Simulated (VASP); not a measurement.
# KF (Fm-3m) in VASP: further runs

The runs below take KF through equation of state, with TPSS.

Everything below comes from runs of VASP 6.6.1. Logs are shortened: lines on timing, memory, paths and dates and some standing lists are left out, and cuts for length are marked.

## Step 1: The cell of the first run

Symmetry: Fm-3m, No. 225, cubic system. Conventional cell: a = 5.344 Å, b = 5.344 Å, c = 5.344 Å, α = 90.00°, β = 90.00°, γ = 90.00°. Within 3.5 Å of K (site symmetry m-3m) lie 6 F at 2.67 Å. F (site symmetry m-3m) has 6 K at 2.67 Å within 3.5 Å.

## Step 2: Equation of state, TPSS

Contents of POSCAR.step1:

```
KF
1.0
    0.0000000000      2.5986114553      2.5986114553
    2.5986114553      0.0000000000      2.5986114553
    2.5986114553      2.5986114553      0.0000000000
K F
1 1
Direct
    0.0000000000      0.0000000000      0.0000000000
    0.5000000000      0.5000000000      0.5000000000
```

Contents of POSCAR.step2:

```
KF
1.0
    0.0000000000      2.6357394923      2.6357394923
    2.6357394923      0.0000000000      2.6357394923
    2.6357394923      2.6357394923      0.0000000000
K F
1 1
Direct
    0.0000000000      0.0000000000      0.0000000000
    0.5000000000      0.5000000000      0.5000000000
```

Contents of POSCAR.step3:

```
KF
1.0
    0.0000000000      2.6718500000      2.6718500000
    2.6718500000      0.0000000000      2.6718500000
    2.6718500000      2.6718500000      0.0000000000
K F
1 1
Direct
    0.0000000000      0.0000000000      0.0000000000
    0.5000000000      0.5000000000      0.5000000000
```

Contents of POSCAR.step4:

```
KF
1.0
    0.0000000000      2.7070099531      2.7070099531
    2.7070099531      0.0000000000      2.7070099531
    2.7070099531      2.7070099531      0.0000000000
K F
1 1
Direct
    0.0000000000      0.0000000000      0.0000000000
    0.5000000000      0.5000000000      0.5000000000
```

Contents of POSCAR.step5:

```
KF
1.0
    0.0000000000      2.7412795399      2.7412795399
    2.7412795399      0.0000000000      2.7412795399
    2.7412795399      2.7412795399      0.0000000000
K F
1 1
Direct
    0.0000000000      0.0000000000      0.0000000000
    0.5000000000      0.5000000000      0.5000000000
```

Contents of INCAR:

```
ALGO     = Normal         # electronic algorithm
EDIFF    = 1E-6           # SCF threshold, eV
EFERMI   = MIDGAP       
ENCUT    = 520            # plane-wave cutoff, eV
GGA_COMPAT= F            
ISIF     = 2              # what is computed and relaxed
ISMEAR   = 0              # smearing method
LASPH    = T              # aspherical terms in the spheres
LCHARG   = F              # write CHGCAR
LMIXTAU  = T            
LREAL    = F              # projectors in reciprocal space
LWAVE    = F              # write WAVECAR
METAGGA  = TPSS           # meta-GGA
NELM     = 120            # most SCF steps
NSW      = 0              # ionic steps
PREC     = Accurate       # precision mode
SIGMA    = 0.03           # smearing width, eV
```

Contents of KPOINTS:

```
Automatic mesh
0
Gamma
  7 7 7
  0 0 0
```

Potentials or basis: VASP PAW PBE potentials, release 64 (K_sv, F).

Run with:

```console
> cat potpaw_PBE.64/K_sv/POTCAR potpaw_PBE.64/F/POTCAR > POTCAR
> cp POSCAR.step1 POSCAR
> mpirun -np 1 vasp_std > vasp.out
> cp POSCAR.step2 POSCAR
> mpirun -np 1 vasp_std > vasp.out
> cp POSCAR.step3 POSCAR
> mpirun -np 1 vasp_std > vasp.out
> cp POSCAR.step4 POSCAR
> mpirun -np 1 vasp_std > vasp.out
> cp POSCAR.step5 POSCAR
> mpirun -np 1 vasp_std > vasp.out
```

OUTCAR:

```text
EDIFF = 1E-6
   EFERMI = MIDGAP
   ENCUT = 520
   ISIF = 2
   ISMEAR = 0
   LASPH = T
   LREAL = F
   METAGGA = TPSS
   NELM = 120
   NSW = 0
   PREC = Accurate

 Found     20 irreducible k-points:

 Following reciprocal coordinates:
            Coordinates               Weight
  0.000000  0.000000  0.000000      1.000000
  0.142857  0.000000  0.000000      8.000000
  0.285714  0.000000  0.000000      8.000000
  0.428571  0.000000  0.000000      8.000000
  0.142857  0.142857  0.000000      6.000000
  0.285714  0.142857  0.000000     24.000000
   k-points           NKPTS =     20   k-points in BZ     NKDIM =     20   number of bands    NBANDS=     12
   number of dos      NEDOS =    301   number of ions     NIONS =      2
   total plane-waves  NPLWV =  27000
   dimension x,y,z NGX =    30 NGY =   30 NGZ =   30
   dimension x,y,z NGXF=    60 NGYF=   60 NGZF=   60
   ions per type =               1   1
   NGX,Y,Z   is equivalent  to a cutoff of  12.86, 12.86, 12.86 a.u.
   NGXF,Y,Z  is equivalent  to a cutoff of  25.73, 25.73, 25.73 a.u.
 SYSTEM =  unknown system
   PREC   = accura    normal or accurate (medium, high low for compatibility)
   ISTART =      0    job   : 0-new  1-cont  2-samecut
   ICHARG =      2    charge: 1-file 2-atom 10-const
   ISPIN  =      1    spin polarized calculation?
   LNONCOLLINEAR =      F non collinear calculations
   LSORBIT =      F    spin-orbit coupling
   LASPH  =      T    aspherical Exc in radial PAW
   ENCUT  =  520.0 eV  38.22 Ry    6.18 a.u.   7.21  7.21  7.21*2*pi/ulx,y,z
   NELM   =    120;   NELMIN=  2; NELMDL=  0     # of ELM steps
   EDIFF  = 0.1E-05   stopping-criterion for ELM
   LREAL  =      F    real-space projection
   EDIFFG = 0.1E-04   stopping-criterion for IOM
   NSW    =      0    number of steps for IOM
   IBRION =     -1    ionic relax: 0-MD 1-quasi-New 2-CG
   NFREE  =      0    steps in history (QN), initial steepest desc. (CG)
   ISIF   =      2    stress and relaxation
   ISYM   =      2    0-nonsym 1-usesym 2-fastsym
   POTIM  = 0.5000    time-step for ionic-motion
   TEBEG  =    0.0;   TEEND  =   0.0 temperature during run

   SCALEE = 1.0000    scale energy and forces
   PSTRESS=    0.0 pullay stress
   NELECT =      16.0000    total number of electrons
   NUPDOWN=      -1.0000    fix difference up-down
   EMIN   =  10.00;   EMAX   =-10.00  energy-range for DOS
   EFERMI =   0.00;   METHOD = MIDGAP
   ISMEAR =     0;   SIGMA  =   0.03  broadening in eV -4-tet -1-fermi 0-gaus
   EFERMI_NEDOS =   21; number of points for ismear=-14 and -15
   IALGO  =     38    algorithm
   IMIX   =      4    mixing-type and parameters
     AMIX     =   0.40;   BMIX     =  1.00
     AMIX_MAG =   1.60;   BMIX_MAG =  1.00
  volume/ion in A,a.u.               =      20.60       139.01
  Fermi-wavevector in a.u.,A,eV,Ry     =   1.194405  2.257098 19.410106  1.426603
  Thomas-Fermi vector in A             =   2.330396
   LORBIT       =      0    0 simple, 1 ext, 2 COOP (PROOUT), +10 PAW based schemes
   METAGGA = TPSS    functional components
   LHFCALC =     F    Hartree Fock is set to
   AEXX    =    0.0000 exact exchange contribution
   IVDW    =     0    specifies the selected vdW correction
   LEPSILON=     F    determine dielectric tensor
   LRPA    =     F    only Hartree local field effects (RPA)

   CSHIFT  =0.1000    complex shift for real part using Kramers Kronig

   OMEGAMAX=  -1.0    maximum frequency
 non-spin polarized calculation
 Gauss-broadening in eV      SIGMA  =   0.03
  energy-cutoff  :      520.00
  volume of cell :       41.20
 maximum number of plane-waves:      1122
 NGX is ok and might be reduce to    30

 number of electron      15.9999995 magnetization

 Free energy of the ion-electron system (eV)
  ---------------------------------------------------
  ext. energy  EPLUGINS =         0.00000000
  ---------------------------------------------------
  free energy    TOTEN  =       -17.29274233 eV

  energy without entropy =      -17.29274233  energy(sigma->0) =      -17.29274233

 E-fermi :   0.0978     XC(G=0):  -7.9302

 val. band max:       -3.0792341229   @ k =   0.0000   0.0000   0.0000
 cond. band min:       3.2748996426   @ k =   0.0000   0.0000   0.0000
 fundamental gap:      6.3541337655
 Fermi energy:         0.0978327599

 k-point     1 :       0.0000    0.0000    0.0000
  band No.  band energies     occupation
      1     -29.9344      2.00000
      2     -22.2579      2.00000
      3     -12.8633      2.00000
      4     -12.8633      2.00000
      5     -12.8633      2.00000
      6      -3.0793      2.00000
      7      -3.0793      2.00000
      8      -3.0792      2.00000
      9       3.2749      0.00000
     10       7.8079      0.00000
     11       7.8079      0.00000
     12       7.8079      0.00000

 k-point     2 :       0.1429    0.0000    0.0000
  band No.  band energies     occupation
      1     -29.9227      2.00000
      2     -22.2693      2.00000
      3     -12.9052      2.00000
      4     -12.8689      2.00000
      5     -12.8689      2.00000
      6      -3.2265      2.00000
      7      -3.1340      2.00000
      8      -3.1340      2.00000
      9       3.7896      0.00000
     10       7.5316      0.00000
     11       8.0550      0.00000
     12       8.0550      0.00000
[... 31 lines left out ...]
 k-point     5 :       0.1429    0.1429    0.0000
  band No.  band energies     occupation
      1     -29.9191      2.00000
      2     -22.2706      2.00000
      3     -12.8928      2.00000
      4     -12.8928      2.00000
      5     -12.8882      2.00000
      6      -3.3201      2.00000
      7      -3.1011      2.00000
      8      -3.1011      2.00000
      9       3.9258      0.00000
     10       7.1971      0.00000
     11       8.2800      0.00000
     12       8.2800      0.00000

 k-point     6 :       0.2857    0.1429    0.0000
  band No.  band energies     occupation
      1     -29.8980      2.00000
      2     -22.2835      2.00000
      3     -12.9795      2.00000
      4     -12.9169      2.00000
      5     -12.9035      2.00000
      6      -3.4867      2.00000
      7      -3.1939      2.00000
      8      -3.1649      2.00000
      9       4.8799      0.00000
     10       6.8242      0.00000
     11       8.7233      0.00000
     12       8.8236      0.00000

 [... further k-points ...]

------------------------ aborting loop because EDIFF is reached ----------------------------------------

  FORCE on cell =-STRESS in cart. coord.  units (eV):
  Direction    XX          YY          ZZ          XY          YZ          ZX
  --------------------------------------------------------------------------------------
  -------------------------------------------------------------------------------------
  Total       -0.2451205     -0.2451205     -0.2451205      0.0000000      0.0000000      0.0000000
  in kB       -9.5323552     -9.5323552     -9.5323552      0.0000000      0.0000000      0.0000000
  external PRESSURE =      -9.5323552 kB  Pullay stress =       0.0000000 kB

 VOLUME and BASIS-vectors are now :
 -----------------------------------------------------------------------------
  energy-cutoff  :      520.00
  volume of cell :       41.20
      direct lattice vectors                 reciprocal lattice vectors
     0.000000000  2.741279540  2.741279540    -0.182396575  0.182396575  0.182396575
     2.741279540  0.000000000  2.741279540     0.182396575 -0.182396575  0.182396575
     2.741279540  2.741279540  0.000000000     0.182396575  0.182396575 -0.182396575

 POSITION                                       TOTAL-FORCE (eV/Angst)
 -----------------------------------------------------------------------------------
      0.00000      0.00000      0.00000        -0.000000      0.000000     -0.000000
      2.74128      2.74128      2.74128         0.000000      0.000000      0.000000
 -----------------------------------------------------------------------------------
    total drift:                                0.000000      0.000000      0.000000

  FREE ENERGIE OF THE ION-ELECTRON SYSTEM (eV)
  ---------------------------------------------------
  free  energy   TOTEN  =       -17.2927423251 eV

  energy  without entropy=      -17.2927423251  energy(sigma->0) =      -17.29274233
```

It took 2.7 min on 1 thread of Intel Xeon 6975P-C (Granite Rapids), shared host; peak memory 0.17 GiB.

Results:

| Quantity | Value |
| --- | --- |
| Equilibrium volume | 20.17 Å³/atom |
| Bulk modulus | 27 GPa |
| Pressure derivative of the bulk modulus | 5.0 (rough: it moves with the points fitted) |

Energy against volume, from the lowest point:
```csv
volume (Å³/atom),energy (meV/atom)
17.548,36.88
18.311,16.79
19.074,5.07
19.837,0.00
20.600,0.24
```

Caveat: the PAW data sets were made with another functional, which shifts forces and pressure a little. Zero-point motion and thermal expansion aren't in these numbers.

## Step 3: Equation of state, TPSS

Contents of POSCAR.step1:

```
KF
1.0
    0.0000000000      2.5891618757      2.5891618757
    2.5891618757      0.0000000000      2.5891618757
    2.5891618757      2.5891618757      0.0000000000
K F
1 1
Direct
    0.0000000000      0.0000000000      0.0000000000
    0.5000000000      0.5000000000      0.5000000000
```

Contents of POSCAR.step2:

```
KF
1.0
    0.0000000000      2.6173071446      2.6173071446
    2.6173071446      0.0000000000      2.6173071446
    2.6173071446      2.6173071446      0.0000000000
K F
1 1
Direct
    0.0000000000      0.0000000000      0.0000000000
    0.5000000000      0.5000000000      0.5000000000
```

Contents of POSCAR.step3:

```
KF
1.0
    0.0000000000      2.6448597708      2.6448597708
    2.6448597708      0.0000000000      2.6448597708
    2.6448597708      2.6448597708      0.0000000000
K F
1 1
Direct
    0.0000000000      0.0000000000      0.0000000000
    0.5000000000      0.5000000000      0.5000000000
```

Contents of POSCAR.step4:

```
KF
1.0
    0.0000000000      2.6718500000      2.6718500000
    2.6718500000      0.0000000000      2.6718500000
    2.6718500000      2.6718500000      0.0000000000
K F
1 1
Direct
    0.0000000000      0.0000000000      0.0000000000
    0.5000000000      0.5000000000      0.5000000000
```

Contents of POSCAR.step5:

```
KF
1.0
    0.0000000000      2.6983056809      2.6983056809
    2.6983056809      0.0000000000      2.6983056809
    2.6983056809      2.6983056809      0.0000000000
K F
1 1
Direct
    0.0000000000      0.0000000000      0.0000000000
    0.5000000000      0.5000000000      0.5000000000
```

Contents of POSCAR.step6:

```
KF
1.0
    0.0000000000      2.7242525196      2.7242525196
    2.7242525196      0.0000000000      2.7242525196
    2.7242525196      2.7242525196      0.0000000000
K F
1 1
Direct
    0.0000000000      0.0000000000      0.0000000000
    0.5000000000      0.5000000000      0.5000000000
```

Contents of POSCAR.step7:

```
KF
1.0
    0.0000000000      2.7497142993      2.7497142993
    2.7497142993      0.0000000000      2.7497142993
    2.7497142993      2.7497142993      0.0000000000
K F
1 1
Direct
    0.0000000000      0.0000000000      0.0000000000
    0.5000000000      0.5000000000      0.5000000000
```

INCAR, as its differences from that of step 2:

```diff
@@ -1,5 +1,5 @@
 ALGO     = Normal         # electronic algorithm
-EDIFF    = 1E-6           # SCF threshold, eV
+EDIFF    = 1E-7           # SCF threshold, eV
 EFERMI   = MIDGAP       
-ENCUT    = 520            # plane-wave cutoff, eV
+ENCUT    = 1000           # plane-wave cutoff, eV
 GGA_COMPAT= F
```

Contents of KPOINTS:

```
Automatic mesh
0
Gamma
  11 11 11
  0 0 0
```

Potentials or basis: VASP PAW PBE potentials, release 64 (K_sv, F).

Run with:

```console
> cat potpaw_PBE.64/K_sv/POTCAR potpaw_PBE.64/F/POTCAR > POTCAR
> cp POSCAR.step1 POSCAR
> mpirun -np 1 vasp_std > vasp.out
> cp POSCAR.step2 POSCAR
> mpirun -np 1 vasp_std > vasp.out
> cp POSCAR.step3 POSCAR
> mpirun -np 1 vasp_std > vasp.out
> cp POSCAR.step4 POSCAR
> mpirun -np 1 vasp_std > vasp.out
> cp POSCAR.step5 POSCAR
> mpirun -np 1 vasp_std > vasp.out
> cp POSCAR.step6 POSCAR
> mpirun -np 1 vasp_std > vasp.out
> cp POSCAR.step7 POSCAR
> mpirun -np 1 vasp_std > vasp.out
```

It took 21 min on 1 thread of Intel Xeon 6975P-C (Granite Rapids), shared host; peak memory 0.31 GiB.

The run converged. Its results:

```yaml
Equilibrium_volume: 20.17 Å³/atom
Bulk_modulus: 27 GPa
Pressure_derivative_of_the_bulk_modulus: 4.9
```

Energy against volume, from the lowest point:
```
volume (Å³/atom)  energy (meV/atom)
          17.357              43.84
          17.929              26.08
          18.502              13.58
          19.074               5.51
          19.646               1.18
          20.218               0.00
          20.790               1.50
```

Caveat: the PAW data sets were made with another functional, which shifts forces and pressure a little.
